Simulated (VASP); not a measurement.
# Mo6CO in VASP: notebook, part 2 of 2

VASP 6.6.1. The steps go on from the part before.

**4. Single point, PBE**

INCAR reads:

```
SYSTEM = Mo6CO
PREC = Accurate
ENCUT = 520
EDIFF = 1E-6
ISMEAR = 0
SIGMA = 0.1
LREAL = .False.
LASPH = .True.
NELM = 60
ALGO = Normal
ISIF = 2
LWAVE = .False.
LCHARG = .False.
LDIPOL = .True.
IDIPOL = 3
DIPOL = 0.5 0.5 0.332
GGA = PE
NBANDS = 57
```

KPOINTS reads:

```
Automatic mesh
0
Gamma
  6 6 1
  0 0 0
```

POSCAR reads:

```
Mo6CO
1.0
    4.4695765303      0.0000000000      0.0000000000
   -2.2347882651      3.8707668194      0.0000000000
    0.0000000000      0.0000000000     22.2595667262
Mo C O
6 1 1
Direct
    0.6666666667      0.3333333333      0.1796980170
    0.3333333333      0.6666666667      0.2206848206
    0.0000000000      0.0000000000      0.2616716241
    0.6666666667      0.3333333333      0.2990464568
    0.3333333333      0.6666666667      0.3355219825
    0.0000000000      0.0000000000      0.3710569405
    0.1666666667      0.3333333333      0.4752817904
    0.2726203322      0.5452406645      0.5121308394
```

Potentials or basis: VASP PAW PBE potentials, release 64 (Mo_sv, C, O).

Command:

```console
cat potpaw_PBE.64/Mo_sv/POTCAR potpaw_PBE.64/C/POTCAR potpaw_PBE.64/O/POTCAR > POTCAR
mpirun -np 1 vasp_std > vasp.out
```

OUTCAR:

```text
SYSTEM = Mo6CO
   PREC = Accurate
   ENCUT = 520
   EDIFF = 1E-6
   ISMEAR = 0
   LREAL = .False.
   LASPH = .True.
   NELM = 60
   ISIF = 2
   GGA = PE

 ion  position               nearest neighbor table
   1  0.667  0.333  0.180-   4 2.66   2 2.74   2 2.74   2 2.74   3 3.16   3 3.16   3 3.16
   2  0.333  0.667  0.221-   5 2.56   3 2.74   3 2.74   3 2.74   1 2.74   1 2.74   1 2.74   4 3.11
                             4 3.11   4 3.11
   3  0.000  0.000  0.262-   6 2.43   4 2.71   4 2.71   4 2.71   2 2.74   2 2.74   2 2.74   5 3.06
                             5 3.06   5 3.06   1 3.16   1 3.16   1 3.16
   4  0.667  0.333  0.299-   1 2.66   5 2.71   5 2.71   5 2.71   3 2.71   3 2.71   3 2.71   6 3.04
                             6 3.04   6 3.04   2 3.11   2 3.11   2 3.11
   5  0.333  0.667  0.336-   2 2.56   6 2.70   6 2.70   6 2.70   4 2.71   4 2.71   4 2.71   3 3.06
                             3 3.06   3 3.06
   6  0.000  0.000  0.371-   3 2.43   7 2.65   5 2.70   5 2.70   5 2.70   4 3.04   4 3.04   4 3.04

   7  0.167  0.333  0.475-   8 1.16   6 2.65
   8  0.273  0.545  0.512-   7 1.16

  LATTYP: Found a hexagonal cell.
 ALAT       =     4.4695765303
 C/A-ratio  =     4.9802406504

  Lattice vectors:

 A1 = (   4.4695765303,   0.0000000000,   0.0000000000)
 A2 = (  -2.2347882651,   3.8707668194,   0.0000000000)
 A3 = (   0.0000000000,   0.0000000000,  22.2595667262)

Analysis of symmetry for initial positions (statically):
=====================================================================
 Subroutine PRICEL returns:
 Original cell was already a primitive cell.

 Routine SETGRP: Setting up the symmetry group for a
 hexagonal supercell.

 Subroutine GETGRP returns: Found  2 space group operations
 (whereof  2 operations were pure point group operations)
 out of a pool of 24 trial point group operations.

The static configuration has the point symmetry C_1h.

Analysis of symmetry for dynamics (positions and initial velocities):
=====================================================================
 Subroutine PRICEL returns:
 Original cell was already a primitive cell.

 Routine SETGRP: Setting up the symmetry group for a
 hexagonal supercell.

 Subroutine GETGRP returns: Found  2 space group operations
 (whereof  2 operations were pure point group operations)
 out of a pool of 24 trial point group operations.

The dynamic configuration has the point symmetry C_1h.

 Subroutine INISYM returns: Found  2 space group operations
 (whereof  2 operations are pure point group operations),
 and found     1 'primitive' translations

----------------------------------------------------------------------------------------

                                     Primitive cell

  volume of cell :     385.1058

  direct lattice vectors                    reciprocal lattice vectors
     4.469576530  0.000000000  0.000000000     0.223734842  0.129173371  0.000000000
    -2.234788265  3.870766819  0.000000000     0.000000000  0.258346743  0.000000000
     0.000000000  0.000000000 22.259566726     0.000000000  0.000000000  0.044924504

  length of vectors
     4.469576530  4.469576530 22.259566726     0.258346743  0.258346743  0.044924504

  position of ions in fractional coordinates (direct lattice)
     0.666666667  0.333333333  0.179698017
     0.333333333  0.666666667  0.220684821
     0.000000000  0.000000000  0.261671624
     0.666666667  0.333333333  0.299046457
     0.333333333  0.666666667  0.335521982
     0.000000000  0.000000000  0.371056940
[... 62 lines left out ...]
   NGXF,Y,Z  is equivalent  to a cutoff of  26.78, 26.78, 25.09 a.u.
 SYSTEM =  Mo6CO
   PREC   = accura    normal or accurate (medium, high low for compatibility)
   ISTART =      0    job   : 0-new  1-cont  2-samecut
   ICHARG =      2    charge: 1-file 2-atom 10-const
   ISPIN  =      1    spin polarized calculation?
   LNONCOLLINEAR =      F non collinear calculations
   LSORBIT =      F    spin-orbit coupling
   LASPH  =      T    aspherical Exc in radial PAW
   ENCUT  =  520.0 eV  38.22 Ry    6.18 a.u.   8.31  8.31 41.39*2*pi/ulx,y,z
   NELM   =     60;   NELMIN=  2; NELMDL= -5     # of ELM steps
   EDIFF  = 0.1E-05   stopping-criterion for ELM
   LREAL  =      F    real-space projection
   EDIFFG = 0.1E-04   stopping-criterion for IOM
   NSW    =      0    number of steps for IOM
   IBRION =     -1    ionic relax: 0-MD 1-quasi-New 2-CG
   NFREE  =      0    steps in history (QN), initial steepest desc. (CG)
   ISIF   =      2    stress and relaxation
   ISYM   =      2    0-nonsym 1-usesym 2-fastsym
   POTIM  = 0.5000    time-step for ionic-motion
   TEBEG  =    0.0;   TEEND  =   0.0 temperature during run
   PSTRESS=    0.0 pullay stress
   NELECT =      94.0000    total number of electrons
   NUPDOWN=      -1.0000    fix difference up-down
   EMIN   =  10.00;   EMAX   =-10.00  energy-range for DOS
   EFERMI =   0.00;   METHOD = LEGACY
   ISMEAR =     0;   SIGMA  =   0.10  broadening in eV -4-tet -1-fermi 0-gaus
   EFERMI_NEDOS =   21; number of points for ismear=-14 and -15
   IALGO  =     38    algorithm
   IMIX   =      4    mixing-type and parameters
     AMIX     =   0.40;   BMIX     =  1.00
     AMIX_MAG =   1.60;   BMIX_MAG =  1.00
  volume/ion in A,a.u.               =      48.14       324.85
  Fermi-wavevector in a.u.,A,eV,Ry     =   1.023114  1.933405 14.242069  1.046763
  Thomas-Fermi vector in A             =   2.156830
   LORBIT       =      0    0 simple, 1 ext, 2 COOP (PROOUT), +10 PAW based schemes
   GGA     = PE    functional components
   LHFCALC =     F    Hartree Fock is set to
   AEXX    =    0.0000 exact exchange contribution
   IVDW    =     0    specifies the selected vdW correction
   LEPSILON=     F    determine dielectric tensor
   LRPA    =     F    only Hartree local field effects (RPA)
 non-spin polarized calculation
 Gauss-broadening in eV      SIGMA  =   0.10
  energy-cutoff  :      520.00
  volume of cell :      385.11
 maximum number of plane-waves:     10413
 NGX is ok and might be reduce to    36
   NGX = 17   NGY = 17   NGZ = 83

 dipolmoment           0.000000      0.000000     -0.004520 electrons x Angstroem

 number of electron      94.0000005 magnetization

 dipolmoment           0.000000      0.000000      0.083563 electrons x Angstroem

 Free energy of the ion-electron system (eV)
  ---------------------------------------------------
  ext. energy  EPLUGINS =         0.00000000
  ---------------------------------------------------
  free energy    TOTEN  =       -74.09173321 eV

  energy without entropy =      -74.04532599  energy(sigma->0) =      -74.06852960

 E-fermi :   0.5587     XC(G=0):  -4.9009

 val. band max:        0.5469300067   @ k =  -0.3333   0.1667   0.0000
 cond. band min:       0.5751059308   @ k =   0.0000   0.5000   0.0000
 fundamental gap:      0.0281759241
 Fermi energy:         0.5586967951

 k-point     1 :       0.0000    0.0000    0.0000
  band No.  band energies     occupation
      1     -60.5870      2.00000
      2     -60.3513      2.00000
      3     -60.3082      2.00000
      4     -60.2957      2.00000
      5     -60.1458      2.00000
      6     -60.0955      2.00000
[... 769 lines left out ...]
     56       2.1646      0.00000
     57       2.2277      0.00000

------------------------ aborting loop because EDIFF is reached ----------------------------------------

 vacuum level on the upper side and lower side of the slab       (xc-potential included)         0.257        -0.597

  FORCE on cell =-STRESS in cart. coord.  units (eV):
  Direction    XX          YY          ZZ          XY          YZ          ZX
  --------------------------------------------------------------------------------------
  -------------------------------------------------------------------------------------
  Total       -5.2227664     -6.3145515     -3.0816103     -0.0000000     -1.7073717     -0.0000000
  in kB      -21.7285673    -26.2707819    -12.8205957     -0.0000000     -7.1032740     -0.0000000
  external PRESSURE =     -20.2733150 kB  Pullay stress =       0.0000000 kB

 VOLUME and BASIS-vectors are now :
 -----------------------------------------------------------------------------
  energy-cutoff  :      520.00
  volume of cell :      385.11
      direct lattice vectors                 reciprocal lattice vectors
     4.469576530  0.000000000  0.000000000     0.223734842  0.129173371  0.000000000
    -2.234788265  3.870766819  0.000000000     0.000000000  0.258346743  0.000000000
     0.000000000  0.000000000 22.259566726     0.000000000  0.000000000  0.044924504

 POSITION                                       TOTAL-FORCE (eV/Angst)
 -----------------------------------------------------------------------------------
      2.23479      1.29026      4.00000        -0.000000     -0.033031      1.436015
     -0.00000      2.58051      4.91235         0.000000      0.007360     -0.133144
      0.00000      0.00000      5.82470         0.000000      0.036441     -1.883484
      2.23479      1.29026      6.65664         0.000000      0.097054     -0.434780
     -0.00000      2.58051      7.46857         0.000000      0.084223      0.260281
      0.00000      0.00000      8.25957         0.000000      0.212624      1.682322
      0.00000      1.29026     10.57957         0.000000      0.289654     -0.607507
     -0.00000      2.11050     11.39981        -0.000000     -0.694325     -0.319703
 -----------------------------------------------------------------------------------
    total drift:                                0.000002     -0.000303      0.000201

  FREE ENERGIE OF THE ION-ELECTRON SYSTEM (eV)
  ---------------------------------------------------
  free  energy   TOTEN  =       -74.0917332064 eV

  energy  without entropy=      -74.0453259851  energy(sigma->0) =      -74.06852960

 vacuum level on the upper side and lower side of the slab         4.753         3.877
```

Run time: 6 min. Hardware: 1 thread of Intel Xeon 6975P-C (Granite Rapids), shared host; peak memory 0.65 GiB.

Results:

```yaml
Free_energy: -74.0917 eV
Largest_force: 1.884 eV/Å
Band_gap_on_the_k_mesh: zero (filled and empty bands touch)
```

Forces in eV/Å, atoms in the order of the input:
```
Mo   0.000 -0.033  1.436
Mo   0.000  0.007 -0.133
Mo   0.000  0.036 -1.883
Mo   0.000  0.097 -0.435
Mo   0.000  0.084  0.260
Mo   0.000  0.213  1.682
C    0.000  0.290 -0.608
O    0.000 -0.694 -0.320
```

Levels at points of the mesh, in eV from the Fermi level:
```csv
k point,band 44,band 45,band 46,band 47,band 48,band 49,band 50,band 51
"(0.00, 0.00, 0.00)",-1.25,-1.23,-1.22,-0.80,0.17,0.82,0.97,1.18
"(0.50, 0.00, 0.00)",-1.28,-0.71,-0.31,0.02,0.03,0.15,0.63,1.21
"(0.00, 0.50, 0.00)",-1.18,-0.60,-0.44,0.02,0.05,0.31,0.58,1.19
```

**5. Single point, PBE**

INCAR reads:

```
PREC = Accurate
ENCUT = 520
EDIFF = 1E-6
ISMEAR = 0
SIGMA = 0.1
LREAL = F
LASPH = T
NELM = 100
ALGO = Normal
ISIF = 2
LWAVE = F
LCHARG = T
LDIPOL = T
IDIPOL = 3
DIPOL = 0.5 0.5 0.329
GGA = PE
LELF = T
LVHAR = T
LVACPOTAV = T
NBANDS = 57
```

KPOINTS reads:

```
Automatic mesh
0
Gamma
  6 6 1
```

Changes to POSCAR since step 4:

```diff
@@ -14,3 +14,3 @@
     0.0000000000      0.0000000000      0.3710569405
-    0.1666666667      0.3333333333      0.4752817904
-    0.2726203322      0.5452406645      0.5121308394
+    0.1666666667      0.3333333333      0.4636014193
+    0.2726203322      0.5452406645      0.5004504683
```

Potentials or basis: VASP PAW PBE potentials, release 64 (Mo_sv, C, O).

Command:

```console
cat potpaw_PBE.64/Mo_sv/POTCAR potpaw_PBE.64/C/POTCAR potpaw_PBE.64/O/POTCAR > POTCAR
mpirun -np 1 vasp_std > vasp.out
```

OUTCAR:

```text
PREC = Accurate
   ENCUT = 520
   EDIFF = 1E-6
   ISMEAR = 0
   LREAL = F
   LASPH = T
   NELM = 100
   ISIF = 2
   GGA = PE

 ion  position               nearest neighbor table
   1  0.667  0.333  0.180-   4 2.66   2 2.74   2 2.74   2 2.74   3 3.16   3 3.16   3 3.16
   2  0.333  0.667  0.221-   5 2.56   3 2.74   3 2.74   3 2.74   1 2.74   1 2.74   1 2.74   4 3.11
                             4 3.11   4 3.11
   3  0.000  0.000  0.262-   6 2.43   4 2.71   4 2.71   4 2.71   2 2.74   2 2.74   2 2.74   5 3.06
                             5 3.06   5 3.06   1 3.16   1 3.16   1 3.16
   4  0.667  0.333  0.299-   1 2.66   5 2.71   5 2.71   5 2.71   3 2.71   3 2.71   3 2.71   6 3.04
                             6 3.04   6 3.04   2 3.11   2 3.11   2 3.11
[... 991 lines left out ...]
  external PRESSURE =     -18.2819672 kB  Pullay stress =       0.0000000 kB

 VOLUME and BASIS-vectors are now :
 -----------------------------------------------------------------------------
  energy-cutoff  :      520.00
  volume of cell :      385.11
      direct lattice vectors                 reciprocal lattice vectors
     4.469576530  0.000000000  0.000000000     0.223734842  0.129173371  0.000000000
    -2.234788265  3.870766819  0.000000000     0.000000000  0.258346743  0.000000000
     0.000000000  0.000000000 22.259566726     0.000000000  0.000000000  0.044924504

 POSITION                                       TOTAL-FORCE (eV/Angst)
 -----------------------------------------------------------------------------------
      2.23479      1.29026      4.00000        -0.000000     -0.030396      1.469772
     -0.00000      2.58051      4.91235        -0.000000     -0.014902     -0.139738
      0.00000      0.00000      5.82470         0.000000      0.102085     -2.115240
      2.23479      1.29026      6.65664         0.000000      0.119459     -0.564504
     -0.00000      2.58051      7.46857         0.000000      0.077809      0.361948
      0.00000      0.00000      8.25957         0.000000      0.173999      2.090690
      0.00000      1.29026     10.31957         0.000000      0.024647     -1.280296
     -0.00000      2.11050     11.13981        -0.000000     -0.452701      0.177367
 -----------------------------------------------------------------------------------
    total drift:                                0.000002     -0.000201      0.000584

  FREE ENERGIE OF THE ION-ELECTRON SYSTEM (eV)
  ---------------------------------------------------
  free  energy   TOTEN  =       -74.3604520354 eV

  energy  without entropy=      -74.3157880288  energy(sigma->0) =      -74.33812003

 vacuum level on the upper side and lower side of the slab         5.010         3.930
```

It took 7.3 min on 1 thread of Intel Xeon 6975P-C (Granite Rapids), shared host; peak memory 0.63 GiB.

Results:

```
Free energy   : -74.3605 eV
Largest force : 2.118 eV/Å
```

Forces in eV/Å, atoms in the order of the input:
```
Mo   0.000 -0.030  1.470
Mo   0.000 -0.015 -0.140
Mo   0.000  0.102 -2.115
Mo   0.000  0.119 -0.565
Mo   0.000  0.078  0.362
Mo   0.000  0.174  2.091
C    0.000  0.025 -1.280
O    0.000 -0.453  0.177
```

Levels at points of the mesh, in eV from the Fermi level:
| k point | band 45 | band 46 | band 47 | band 48 | band 49 | band 50 |
| --- | --- | --- | --- | --- | --- | --- |
| (0.00, 0.00, 0.00) | -1.23 | -1.22 | -0.76 | 0.24 | 0.73 | 0.85 |
| (0.50, 0.00, 0.00) | -0.74 | -0.26 | 0.00 | 0.04 | 0.16 | 0.60 |
| (0.00, 0.50, 0.00) | -0.62 | -0.39 | 0.00 | 0.05 | 0.39 | 0.50 |

**6. Single point, PBE**

INCAR reads:

```
SYSTEM = Mo6CO
PREC = Accurate
ENCUT = 520
EDIFF = 1E-6
ISMEAR = 0
SIGMA = 0.1
LREAL = .False.
LASPH = .True.
NELM = 80
ALGO = Normal
ISIF = 2
LWAVE = .False.
LCHARG = .False.
LDIPOL = .True.
IDIPOL = 3
DIPOL = 0.5 0.5 0.336
GGA = PE
NBANDS = 57
```

KPOINTS reads:

```
regular mesh
0
Gamma
  6 6 1
  0 0 0
```

Changes to POSCAR since step 5:

```diff
@@ -14,3 +14,3 @@
     0.0000000000      0.0000000000      0.3710569405
-    0.1666666667      0.3333333333      0.4636014193
-    0.2726203322      0.5452406645      0.5004504683
+    0.1666666667      0.3333333333      0.4910053668
+    0.2726203322      0.5452406645      0.5278544159
```

Potentials or basis: VASP PAW PBE potentials, release 64 (Mo_sv, C, O).

Command:

```console
cat potpaw_PBE.64/Mo_sv/POTCAR potpaw_PBE.64/C/POTCAR potpaw_PBE.64/O/POTCAR > POTCAR
mpirun -np 1 vasp_std > vasp.out
```

It took 8 min on 1 thread of Intel Xeon 6975P-C (Granite Rapids), shared host; peak memory 0.63 GiB.

The run converged. Its results:

```yaml
Free_energy: -73.8316 eV
Largest_force: 1.636 eV/Å
Band_gap_on_the_k_mesh: zero (bands 47 and 48 overlap by 0.03 eV)
```

Forces on the atoms (eV/Å):
```
Mo   0.000 -0.028  1.424
Mo   0.000  0.019 -0.161
Mo   0.000 -0.002 -1.636
Mo   0.000  0.060 -0.289
Mo   0.000  0.058  0.160
Mo   0.000  0.147  1.065
C    0.000  0.637  0.195
O    0.000 -0.891 -0.759
```

Levels at points of the mesh, in eV from the Fermi level:
```csv
k point,band 43,band 44,band 45,band 46,band 47,band 48,band 49,band 50,band 51,band 52
"(0.00, 0.00, 0.00)",-1.25,-1.24,-1.22,-1.22,-0.86,0.07,0.97,1.08,1.18,1.20
"(0.50, 0.00, 0.00)",-1.44,-1.27,-0.68,-0.35,0.03,0.05,0.15,0.67,1.23,1.25
"(0.00, 0.50, 0.00)",-1.44,-1.21,-0.61,-0.45,0.03,0.05,0.25,0.64,1.19,1.43
```

**7. Summary**

```tsv
cell	gap on the mesh (eV)	largest force (eV/Å)
as given, atomic positions A	none	1.85
as given, atomic positions B	none	1.51
as given, atomic positions C	none	1.88
as given, atomic positions D	-	2.12
as given, atomic positions E	none	1.64
```

Alike in all rows: task single point; level PBE; potentials or basis VASP PAW PBE potentials, release 64 (Mo_sv, C, O); no spin polarisation; k mesh 6 × 6 × 1; cutoff (eV) 520; smearing gaussian 0.1 eV.

Absolute energies hang on the potentials; compare differences alone.
